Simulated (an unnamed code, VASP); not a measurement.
Two plane-wave programs on Cs3Sc2Br9

INCAR

```
PREC     = Accurate       # precision mode
ENCUT    = 520            # plane-wave cutoff, eV
EDIFF    = 1E-8           # SCF threshold, eV
ISMEAR   = -1             # smearing method
SIGMA    = 0.02           # smearing width, eV
LREAL    = Auto         
LASPH    = T              # aspherical terms in the spheres
NELM     = 100            # most SCF steps
ALGO     = Normal         # electronic algorithm
ISIF     = 2              # what is computed and relaxed
LWAVE    = F              # write WAVECAR
LCHARG   = F              # write CHGCAR
GGA      = PE             # functional
LEFG     = T            
NBANDS   = 132            # bands
LUSENCCL = F
```

KPOINTS

```
regular mesh
0
Gamma
  4 4 2
```

The input POSCAR:

```
Cs3Sc2Br9
1.0
    7.7545791944      0.0000000000      0.0000000000
   -3.8772895972      6.7156625780      0.0000000000
    0.0000000000      0.0000000000     19.4394394995
Cs Sc Br
6 4 18
Direct
    0.6666666667      0.3333333333      0.5747769200
    0.3333333333      0.6666666667      0.4252230800
    0.3333333333      0.6666666667      0.0747769200
    0.6666666667      0.3333333333      0.9252230800
    0.0000000000      0.0000000000      0.7500000000
    0.0000000000      0.0000000000      0.2500000000
    0.6666666667      0.3333333333      0.1556993600
    0.3333333333      0.6666666667      0.8443006400
    0.3333333333      0.6666666667      0.6556993600
    0.6666666667      0.3333333333      0.3443006400
    0.3397459800      0.1698729900      0.0880813700
    0.6602540200      0.8301270100      0.9119186300
    0.8301270100      0.1698729900      0.0880813700
    0.6602540200      0.8301270100      0.5880813700
    0.1698729900      0.8301270100      0.9119186300
    0.3397459800      0.1698729900      0.4119186300
    0.8301270100      0.6602540200      0.0880813700
    0.1698729900      0.8301270100      0.5880813700
    0.1698729900      0.3397459800      0.9119186300
    0.8301270100      0.1698729900      0.4119186300
    0.1698729900      0.3397459800      0.5880813700
    0.8301270100      0.6602540200      0.4119186300
    0.0220491900      0.5110245950      0.7500000000
    0.9779508100      0.4889754050      0.2500000000
    0.4889754050      0.5110245950      0.7500000000
    0.5110245950      0.4889754050      0.2500000000
    0.4889754050      0.9779508100      0.7500000000
    0.5110245950      0.0220491900      0.2500000000
```

Input for the unnamed code:

```yaml
crystal:
  lattice:
    - [7.7545791944, 0.0, 0.0]
    - [-3.8772895972, 6.715662578, 0.0]
    - [0.0, 0.0, 19.4394394995]
  atoms:
    - { symbol: Cs, position: [0.6666666667, 0.3333333333, 0.57477692] }
    - { symbol: Cs, position: [0.3333333333, 0.6666666667, 0.42522308] }
    - { symbol: Cs, position: [0.3333333333, 0.6666666667, 0.07477692] }
    - { symbol: Cs, position: [0.6666666667, 0.3333333333, 0.92522308] }
    - { symbol: Cs, position: [0.0, 0.0, 0.75] }
    - { symbol: Cs, position: [0.0, 0.0, 0.25] }
    - { symbol: Sc, position: [0.6666666667, 0.3333333333, 0.15569936] }
    - { symbol: Sc, position: [0.3333333333, 0.6666666667, 0.84430064] }
    - { symbol: Sc, position: [0.3333333333, 0.6666666667, 0.65569936] }
    - { symbol: Sc, position: [0.6666666667, 0.3333333333, 0.34430064] }
    - { symbol: Br, position: [0.33974598, 0.16987299, 0.08808137] }
    - { symbol: Br, position: [0.66025402, 0.83012701, 0.91191863] }
    - { symbol: Br, position: [0.83012701, 0.16987299, 0.08808137] }
    - { symbol: Br, position: [0.66025402, 0.83012701, 0.58808137] }
    - { symbol: Br, position: [0.16987299, 0.83012701, 0.91191863] }
    - { symbol: Br, position: [0.33974598, 0.16987299, 0.41191863] }
    - { symbol: Br, position: [0.83012701, 0.66025402, 0.08808137] }
    - { symbol: Br, position: [0.16987299, 0.83012701, 0.58808137] }
    - { symbol: Br, position: [0.16987299, 0.33974598, 0.91191863] }
    - { symbol: Br, position: [0.83012701, 0.16987299, 0.41191863] }
    - { symbol: Br, position: [0.16987299, 0.33974598, 0.58808137] }
    - { symbol: Br, position: [0.83012701, 0.66025402, 0.41191863] }
    - { symbol: Br, position: [0.02204919, 0.511024595, 0.75] }
    - { symbol: Br, position: [0.97795081, 0.488975405, 0.25] }
    - { symbol: Br, position: [0.488975405, 0.511024595, 0.75] }
    - { symbol: Br, position: [0.511024595, 0.488975405, 0.25] }
    - { symbol: Br, position: [0.488975405, 0.97795081, 0.75] }
    - { symbol: Br, position: [0.511024595, 0.02204919, 0.25] }
kpoints:
  mp_grid: { grid: [4, 4, 2] }
scf:
  occupations: { method: fermi_dirac, width: 0.02 }
hamiltonian:
  xc: pbe
  pseudopotentials: { kind: paw }
output:
  forces: true
  stress: true
  populations: true
  efg:
    quadrupole_moments_barn: { Cs: -0.00343, Sc: -0.22, Br: 0.2579 }
    contact_densities: true
```

Alike in both runs: task electric field gradients; functional PBE; k mesh 4 × 4 × 2; occupations fermi-dirac, width 0.02 eV; no spin polarisation.

|  | VASP | unnamed code |
| --- | --- | --- |
| version | VASP 6.6.1 | unnamed code |
| potentials or method | VASP PAW PBE potentials, release 64 (Cs_sv, Sc_sv, Br) | plane-wave PAW, scalar-relativistic |
| plane-wave cutoff (eV) | 520 | 420 |
| valence electrons in the cell | 224 | 224 |

|  | VASP | unnamed code | unnamed code less VASP |
| --- | --- | --- | --- |
| gap on the k mesh at the Fermi level (eV) | 2.95 | 2.96 | +0.004 |
| pressure (GPa) | 0.7 | 0.6 | -0.06 |
| rms of the force components (eV/Å) | 0.017 | 0.011 | -0.0067 |
| size of Vzz on the site where it differs most (V/Å²) | 78.2 | 83.7 | +5.47 |

Atom by atom the forces differ by 0.011 eV/Å (rms over components).

Neither program's run includes spin-orbit coupling.

Cost of the runs:

|  | unnamed code | VASP |
| --- | --- | --- |
| wall time | 120 s | not given |
| run on | 2 threads | 1 MPI rank |
| processor | Arm Neoverse N1 | AMD EPYC 7R13 (Zen 3) |
| GPUs | none | 1 NVIDIA H100 GPU |
| launch command | `dft run input.yaml --threads 2 --pin off --max-ram 5120MiB --backend cpu --events-out ev --progress --plain --runs-dir out` | `mpirun -np 1 vasp_std > vasp.out` |

Each time is that of a single run on a shared host, so it is rough. A time includes anything else that the run computed. The unnamed code was a development build.
